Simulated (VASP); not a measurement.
## GaSb: single point with PBE

Crystal: GaSb.

```xyz
2
Lattice="0.0000 3.1070 3.1070 3.1070 0.0000 3.1070 3.1070 3.1070 0.0000" Properties=species:S:1:pos:R:3 pbc="T T T"
Ga    0.0000    0.0000    0.0000
Sb    1.5535    1.5535    1.5535
```

```json
{
  "Program": "VASP 6.6.1",
  "Task": "single point",
  "Functional": "PBE",
  "Potentials or basis": "VASP PAW PBE potentials, release 64 (Ga_d, Sb)",
  "Cutoff": "400 eV",
  "k mesh": "12 × 12 × 12",
  "Occupations": "gaussian, width 0.1 eV",
  "Spin": "no spin polarisation",
  "Dipole correction": "no",
  "k mesh for the DOS": "18 × 18 × 18",
  "Occupations for the DOS": "tetrahedron",
  "Further INCAR settings": "ALGO = Normal; EDIFF = 1e-06; NBANDS = 16"
}
```

```yaml
Valence_electrons_inside_the_program's_atomic_spheres: Ga 11.59; Sb 2.47
```

Levels at points of the mesh, in eV from the Fermi level:
```csv
k point,band 5,band 6,band 7,band 8,band 9,band 10,band 11,band 12,band 13,band 14
"(0.00, 0.00, 0.00)",-14.90,-11.16,-0.29,0.00,0.00,0.00,2.79,2.79,2.79,5.76
"(0.50, 0.00, 0.00)",-14.90,-9.66,-6.14,-1.08,-1.08,0.31,3.74,3.74,6.49,9.06
"(0.50, 0.50, 0.00)",-14.90,-8.89,-6.61,-2.42,-2.42,0.95,1.34,8.38,8.38,9.67
```

Run time: 120 s on 1 thread of Intel Xeon 8481C, with other jobs on the host, peak memory 0.26 GiB.

Caveat: spin-orbit coupling is left out, which moves the levels of the heavy elements.
